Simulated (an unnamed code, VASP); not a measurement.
## SiO2: VASP beside the unnamed code

File POSCAR:

```
SiO2
1.0
   -2.6422361047      3.4708055769      4.2732983636
    2.6422361047     -3.4708055769      4.2732983636
    2.6422361047      3.4708055769     -4.2732983636
Si O
4 8
Direct
    0.8454545115      0.8171007403      0.0283537712
    0.7112530309      0.1828992597      0.5283537712
    0.1545454885      0.1828992597      0.9716462288
    0.2887469691      0.8171007403      0.4716462288
    0.0173263586      0.7673263586      0.2500000000
    0.9826736414      0.2326736414      0.7500000000
    0.6805500726      0.5000000000      0.6805500726
    0.3194499274      0.0000000000      0.8194499274
    0.3194499274      0.5000000000      0.3194499274
    0.6805500726      0.0000000000      0.1805500726
    0.0000000000      0.0000000000      0.0000000000
    0.5000000000      0.0000000000      0.5000000000
```

File INCAR.step1:

```
PREC = Accurate ; ENCUT = 520
ISMEAR = 0 ; SIGMA = 0.02
LREAL = F ; LASPH = T
NELM = 80 ; NBANDS = 44
GGA = PE ; ALGO = Normal
EDIFF = 1E-4 ; LWAVE = T
LCHARG = F
```

Contents of INCAR.step2:

```
PREC = Accurate ; ENCUT = 520
EDIFF = 1E-6 ; ISMEAR = 0
SIGMA = 0.02 ; LREAL = F
LASPH = T ; NELM = 80
ALGO = Normal ; ISIF = 2
LWAVE = F ; LCHARG = T
METAGGA = R2SCAN ; LMIXTAU = T
LELF = T ; LVHAR = T
NBANDS = 44 ; ISTART = 1
```

Contents of KPOINTS:

```
Automatic mesh
0
Gamma
  6 6 6
```

Input for the unnamed code:

```yaml
crystal:
  lattice:
    - [-2.6422361047, 3.4708055769, 4.2732983636]
    - [2.6422361047, -3.4708055769, 4.2732983636]
    - [2.6422361047, 3.4708055769, -4.2732983636]
  atoms:
    - { symbol: Si, position: [0.8454545115, 0.8171007403, 0.0283537712] }
    - { symbol: Si, position: [0.7112530309, 0.1828992597, 0.5283537712] }
    - { symbol: Si, position: [0.1545454885, 0.1828992597, 0.9716462288] }
    - { symbol: Si, position: [0.2887469691, 0.8171007403, 0.4716462288] }
    - { symbol: O, position: [0.0173263586, 0.7673263586, 0.25] }
    - { symbol: O, position: [0.9826736414, 0.2326736414, 0.75] }
    - { symbol: O, position: [0.6805500726, 0.5, 0.6805500726] }
    - { symbol: O, position: [0.3194499274, 0.0, 0.8194499274] }
    - { symbol: O, position: [0.3194499274, 0.5, 0.3194499274] }
    - { symbol: O, position: [0.6805500726, 0.0, 0.1805500726] }
    - { symbol: O, position: [0.0, 0.0, 0.0] }
    - { symbol: O, position: [0.5, 0.0, 0.5] }
basis:
  ecutwfc: 500
kpoints:
  mp_grid: { grid: [6, 6, 6] }
  band_path: { path: [VBM, CBM], npoints: 2 }
hamiltonian:
  xc: r2scan
scf:
  occupations: { method: gaussian, width: 0.02 }
output:
  forces: true
  stress: true
  eigenvalues: true
checkpoint:
  read: start.run
  write: ck
  compress: false
  write_wavefunctions: false
  write_every: 100000
```

Alike in both runs: task single point; functional r2SCAN; k mesh 6 × 6 × 6; occupations gaussian, width 0.02 eV; no spin polarisation.

```csv
,VASP,unnamed code
version,VASP 6.6.1,unnamed code
potentials or method,"VASP PAW PBE potentials, release 64 (Si, O)","scalar-relativistic, plane waves, PAW"
plane-wave cutoff (eV),520,500
valence electrons in the cell,64,64
```

The unnamed code gave:

```
gap on the k mesh at the Fermi level (eV)                     : 6.19
least direct gap on the mesh (eV)                             : 6.23
pressure (GPa)                                                : 12.0
traceless stress, the component that is largest in VASP (GPa) : -0.01
rms of the force components (eV/Å)                            : 0.000
```

Problem. What did VASP give for the same quantities?

Solution. gap on the k mesh at the Fermi level (eV): 6.18; least direct gap on the mesh (eV): 6.22; pressure (GPa): 12.3; traceless stress, the component that is largest in VASP (GPa): 0.21; rms of the force components (eV/Å): 0.020.

VASP's potentials were made for PBE, not for r2SCAN. Atom by atom the forces differ by 0.020 eV/Å (rms over components).

Run times:

|  | VASP | unnamed code |
| --- | --- | --- |
| wall time | not given | 53 s |
| run on | 1 core | 2 threads |
| processor | Intel Xeon 8259CL | Arm Neoverse V1 |
| launch command | `mpirun -np 1 vasp_std > vasp.out` | `dft run input.yaml --threads 2 --pin off --max-ram 5120MiB --backend cpu --events-out ev --progress --plain --runs-dir out` |

Each run was timed once on a shared host, so it is rough. A time includes anything else that the run computed. The unnamed code was a development build.
